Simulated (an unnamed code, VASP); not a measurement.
**One calculation of SiGe, two programs**

File INCAR:

```
  ALGO = Normal
  EDIFF = 1E-6
  ENCUT = 520
  GGA = CA
  ISIF = 2
  ISMEAR = 0
  LASPH = T
  LCHARG = F
  LREAL = F
  LWAVE = F
  NBANDS = 26
  NELM = 80
  PREC = Accurate
  SIGMA = 0.03
```

The input KPOINTS:

```
k-points
0
Gamma
  12 12 6
```

The input POSCAR:

```
SiGe
1.0
    3.8347660222      0.0000000000      0.0000000000
   -1.9173830111      3.3210047928      0.0000000000
    0.0000000000      0.0000000000      6.3373575767
Si Ge
2 2
Direct
    0.6666666667      0.3333333333      0.8745031008
    0.3333333333      0.6666666667      0.3745031008
    0.6666666667      0.3333333333      0.4926769834
    0.3333333333      0.6666666667     -0.0073230166
```

Input for the unnamed code:

```yaml
crystal:
  lattice:
    - [3.8347660222, 0.0, 0.0]
    - [-1.9173830111, 3.3210047928, 0.0]
    - [0.0, 0.0, 6.3373575767]
  atoms:
    - { symbol: Si, position: [0.6666666667, 0.3333333333, 0.8745031008] }
    - { symbol: Si, position: [0.3333333333, 0.6666666667, 0.3745031008] }
    - { symbol: Ge, position: [0.6666666667, 0.3333333333, 0.4926769834] }
    - { symbol: Ge, position: [0.3333333333, 0.6666666667, -0.0073230166] }
basis:
  ecutwfc: 420
kpoints:
  mp_grid: { grid: [12, 12, 6] }
hamiltonian:
  xc: lda
  pseudopotentials: { kind: paw, paw: { folder: soft_1 } }
scf:
  occupations: { method: gaussian, width: 0.03 }
output:
  forces: true
  stress: true
  eigenvalues: true
```

Alike in both runs: task single point; functional LDA; k mesh 12 × 12 × 6; occupations gaussian, width 0.03 eV; no spin polarisation.

|  | VASP | unnamed code |
| --- | --- | --- |
| version | VASP 6.6.1 | unnamed code |
| potentials or method | VASP PAW LDA potentials, release 64 (Si, Ge_d), cutoff 520 eV | scalar-relativistic, plane waves, PAW |
| valence electrons in the cell | 36 | 36 |

The unnamed code gave:

```
gap on the k mesh at the Fermi level (eV)                     : 0.27
least direct gap on the mesh (eV)                             : 0.47
pressure (GPa)                                                : 2.6
traceless stress, the component that is largest in VASP (GPa) : -2.11
rms of the force components (eV/Å)                            : 0.355
```

Question: What did VASP give for the same quantities?

Answer: gap on the k mesh at the Fermi level (eV): 0.27; least direct gap on the mesh (eV): 0.48; pressure (GPa): 2.7; traceless stress, the component that is largest in VASP (GPa): -2.12; rms of the force components (eV/Å): 0.356.

LDA's correlation is that of Perdew and Zunger in VASP and of Perdew and Wang (1992) in the unnamed code. Atom by atom the forces differ by 0.001 eV/Å (rms over components).

Cost of the runs:

|  | unnamed code | VASP |
| --- | --- | --- |
| wall time | 25 s | not given |
| run on | 1 thread | 1 core |
| processor | Arm Neoverse N1 | Intel Xeon Platinum 8559C (Emerald Rapids) |
| launch command | `dft run input.yaml --threads 1 --pin off --max-ram 2048MiB --backend cpu --events-out ev --progress --plain --runs-dir out` | `mpirun -np 1 vasp_std > vasp.out` |

Each run was timed once on a host shared with other jobs, which can slow it. A time includes anything else that the run computed. The unnamed code was a development build. These times show the scale of the cost.
